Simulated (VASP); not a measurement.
# ThBr2 (Fm-3m) in VASP: notebook, part 2 of 2

VASP 6.6.1.

### Step 4. Single point, PBEsol

This run uses another cell than the first one, of 28.61 Å³/atom.

Input file INCAR:

```
  PREC = Accurate
  ENCUT = 520
  EDIFF = 1E-7
  ISMEAR = 0
  SIGMA = 0.05
  LREAL = False
  LASPH = True
  NELM = 80
  ALGO = Normal
  ISIF = 2
  LWAVE = False
  LCHARG = True
  GGA = PS
  LELF = True
  LVHAR = True
  NBANDS = 20
```

Input file KPOINTS:

```
regular mesh
0
Gamma
  8 8 8
```

Input file POSCAR:

```
ThBr2
1.0
    0.0000000000      3.5010267721      3.5010267721
    3.5010267721      0.0000000000      3.5010267721
    3.5010267721      3.5010267721      0.0000000000
Th Br
1 2
Direct
    0.0000000000      0.0000000000      0.0000000000
    0.2500000000      0.2500000000      0.2500000000
    0.7500000000      0.7500000000      0.7500000000
```

Potentials or basis: VASP PAW PBE potentials, release 64 (Th, Br).

Launch:

```sh
cat potpaw_PBE.64/Th/POTCAR potpaw_PBE.64/Br/POTCAR > POTCAR
mpirun -np 1 vasp_std > vasp.out
```

OUTCAR:

```text
PREC = Accurate
   ENCUT = 520
   EDIFF = 1E-7
   ISMEAR = 0
   LREAL = False
   LASPH = True
   NELM = 80
   ISIF = 2
   GGA = PS

 ion  position               nearest neighbor table
   1  0.000  0.000  0.000-   3 3.03   3 3.03   3 3.03   2 3.03   3 3.03   2 3.03   2 3.03   2 3.03

   2  0.250  0.250  0.250-   1 3.03   1 3.03   1 3.03   1 3.03
   3  0.750  0.750  0.750-   1 3.03   1 3.03   1 3.03   1 3.03

  LATTYP: Found a face centered cubic cell.
 ALAT       =     7.0020535442

  Lattice vectors:

 A1 = (   0.0000000000,   3.5010267721,   3.5010267721)
 A2 = (   3.5010267721,   0.0000000000,   3.5010267721)
 A3 = (   3.5010267721,   3.5010267721,   0.0000000000)

Analysis of symmetry for initial positions (statically):
=====================================================================
 Subroutine PRICEL returns:
 Original cell was already a primitive cell.

 Routine SETGRP: Setting up the symmetry group for a
 face centered cubic supercell.

 Subroutine GETGRP returns: Found 48 space group operations
 (whereof 48 operations were pure point group operations)
 out of a pool of 48 trial point group operations.

The static configuration has the point symmetry O_h .

Analysis of symmetry for dynamics (positions and initial velocities):
=====================================================================
 Subroutine PRICEL returns:
 Original cell was already a primitive cell.

 Routine SETGRP: Setting up the symmetry group for a
 face centered cubic supercell.

 Subroutine GETGRP returns: Found 48 space group operations
 (whereof 48 operations were pure point group operations)
 out of a pool of 48 trial point group operations.

The dynamic configuration has the point symmetry O_h .

 Subroutine INISYM returns: Found 48 space group operations
[... 114 lines left out ...]
   ISMEAR =     0;   SIGMA  =   0.05  broadening in eV -4-tet -1-fermi 0-gaus
   EFERMI_NEDOS =   21; number of points for ismear=-14 and -15
   IALGO  =     38    algorithm
   IMIX   =      4    mixing-type and parameters
     AMIX     =   0.40;   BMIX     =  1.00
     AMIX_MAG =   1.60;   BMIX_MAG =  1.00
  volume/ion in A,a.u.               =      28.61       193.06
  Fermi-wavevector in a.u.,A,eV,Ry     =   1.099496  2.077747 16.447982  1.208893
  Thomas-Fermi vector in A             =   2.235892
   LORBIT       =      0    0 simple, 1 ext, 2 COOP (PROOUT), +10 PAW based schemes
   GGA     = PS    functional components
   LHFCALC =     F    Hartree Fock is set to
   AEXX    =    0.0000 exact exchange contribution
   IVDW    =     0    specifies the selected vdW correction
   LEPSILON=     F    determine dielectric tensor
   LRPA    =     F    only Hartree local field effects (RPA)
 non-spin polarized calculation
 Gauss-broadening in eV      SIGMA  =   0.05
  energy-cutoff  :      520.00
  volume of cell :       85.83
 maximum number of plane-waves:      2332
 NGX is ok and might be reduce to    40
   NGX = 19   NGY = 19   NGZ = 19

 number of electron      25.9999998 magnetization

 Free energy of the ion-electron system (eV)
  ---------------------------------------------------
  ext. energy  EPLUGINS =         0.00000000
  ---------------------------------------------------
  free energy    TOTEN  =       -14.66760153 eV

  energy without entropy =      -14.66452065  energy(sigma->0) =      -14.66606109

 E-fermi :   6.5846     XC(G=0):  -9.8334

 val. band max:        6.5570150255   @ k =   0.2500   0.1250   0.0000
 cond. band min:       6.6014122600   @ k =  -0.1250   0.1250   0.0000
 fundamental gap:      0.0443972345
 Fermi energy:         6.5845781535

 k-point     1 :       0.0000    0.0000    0.0000
  band No.  band energies     occupation
      1     -34.4072      2.00000
      2     -12.4120      2.00000
      3     -12.4120      2.00000
      4     -12.4120      2.00000
      5     -11.7843      2.00000
      6     -10.6690      2.00000
[... 541 lines left out ...]
     19       7.7857      0.00000
     20       7.9911      0.00000

 [... further k-points ...]

------------------------ aborting loop because EDIFF is reached ----------------------------------------

  FORCE on cell =-STRESS in cart. coord.  units (eV):
  Direction    XX          YY          ZZ          XY          YZ          ZX
  --------------------------------------------------------------------------------------
  -------------------------------------------------------------------------------------
  Total       -0.0756505     -0.0756505     -0.0756505      0.0000000     -0.0000000     -0.0000000
  in kB       -1.4122328     -1.4122328     -1.4122328      0.0000000     -0.0000000     -0.0000000
  external PRESSURE =      -1.4122328 kB  Pullay stress =       0.0000000 kB

 VOLUME and BASIS-vectors are now :
 -----------------------------------------------------------------------------
  energy-cutoff  :      520.00
  volume of cell :       85.83
      direct lattice vectors                 reciprocal lattice vectors
     0.000000000  3.501026772  3.501026772    -0.142815246  0.142815246  0.142815246
     3.501026772  0.000000000  3.501026772     0.142815246 -0.142815246  0.142815246
     3.501026772  3.501026772  0.000000000     0.142815246  0.142815246 -0.142815246

 POSITION                                       TOTAL-FORCE (eV/Angst)
 -----------------------------------------------------------------------------------
      0.00000      0.00000      0.00000        -0.000000      0.000000     -0.000000
      1.75051      1.75051      1.75051         0.000000      0.000000      0.000000
      5.25154      5.25154      5.25154        -0.000000     -0.000000     -0.000000
 -----------------------------------------------------------------------------------
    total drift:                               -0.000000     -0.000000      0.000000

  FREE ENERGIE OF THE ION-ELECTRON SYSTEM (eV)
  ---------------------------------------------------
  free  energy   TOTEN  =       -14.6676015273 eV

  energy  without entropy=      -14.6645206457  energy(sigma->0) =      -14.66606109
```

Run time: 52 s. Hardware: 1 thread of AMD EPYC 9R14 (Zen 4), shared host; peak memory 0.24 GiB.

Results:

```yaml
Free_energy: -14.6676 eV
Pressure: -0.1 GPa
Band_gap_on_the_k_mesh: zero (bands 13 and 14 overlap by 0.75 eV)
```

Caveat: the PAW data sets were made with another functional, which shifts forces and pressure a little; spin-orbit coupling is left out, which moves the levels of the heavy elements.

### Step 5. Overview

| cell | k mesh | gap on the mesh (eV) | pressure (GPa) |
| --- | --- | --- | --- |
| a = 4.945 Å, angles 60.0°, 3 atoms | 8 × 8 × 8 | none | 0.1 |
| a = 5.301 Å, angles 60.0°, 3 atoms | 4 × 4 × 4 | none | -7.7 |
| a = 4.951 Å, angles 60.0°, 3 atoms | 8 × 8 × 8 | none | -0.1 |

Alike in all rows: task single point; level PBEsol; potentials or basis VASP PAW PBE potentials, release 64 (Th, Br); no spin polarisation; cutoff (eV) 520; smearing gaussian 0.05 eV.

Caveats: some runs use coarse meshes; the PAW data sets were made with another functional, which shifts forces and pressure a little; spin-orbit coupling is left out, which moves the levels of the heavy elements.

Total energies depend on the potentials used, so only differences within one code and one set of settings carry meaning.

The gap in the log of VASP goes by the Fermi energy; the results here count the filled bands.